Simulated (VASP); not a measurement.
A run of VASP 6.6.1 is set up as follows.

The input INCAR:

```
SYSTEM = Li2Sn
PREC     = Accurate       ! precision mode
ENCUT    = 750            ! plane-wave cutoff, eV
EDIFF    = 1E-6           ! SCF threshold, eV
ISMEAR   = 0              ! smearing method
SIGMA    = 0.1            ! smearing width, eV
LREAL    = .False.        ! projectors in reciprocal space
LASPH    = .True.         ! aspherical terms in the spheres
NELM     = 120            ! most SCF steps
ALGO     = Normal         ! electronic algorithm
ISIF     = 2              ! what is computed and relaxed
LWAVE    = .False.        ! write WAVECAR
LCHARG   = .False.        ! write CHGCAR
GGA      = PE             ! functional
NBANDS   = 29             ! bands
GGA_COMPAT= .False.
```

File KPOINTS:

```
Automatic mesh
0
Gamma
  8 6 4
  0 0 0
```

POSCAR

```
Li2Sn
1.0
    0.0000000000      0.0000000000     -2.9977532749
    2.3351713265     -4.0446353818      0.0000000000
   -7.0055139794     -4.0446353818      0.0000000000
Li Sn
4 2
Direct
    0.5000000000      0.5000000000      0.8333333333
    0.5000000000      1.0000000000      0.3333333333
    0.5000000000      1.0000000000      0.6666666667
    0.5000000000      0.5000000000      0.1666666667
    0.0000000000      0.5000000000      0.5000000000
    0.0000000000      0.0000000000      0.0000000000
```

Potentials or basis: VASP PAW PBE potentials, release 64 (Li_sv, Sn_d).

Command:

```sh
$ cat potpaw_PBE.64/Li_sv/POTCAR potpaw_PBE.64/Sn_d/POTCAR > POTCAR
$ mpirun -np 1 vasp_std > vasp.out
```

Question: Estimate the band gap on the k mesh.

Answer: Zero (bands 20 and 21 overlap by 2.51 eV).

Question: Estimate the pressure.

Answer: 0.0 GPa.

Stress tensor (GPa, compression positive):
```
-0.10  0.04  0.00
 0.04 -0.14  0.00
 0.00  0.00  0.29
```

Caveat: spin-orbit coupling is left out, which moves the levels of the heavy elements.

Timing: the PBE single point behind this (6 atoms in its input) needed 3.1 min of wall time on one MPI rank of Intel Xeon (Emerald Rapids). The host was shared, so the time is rough.
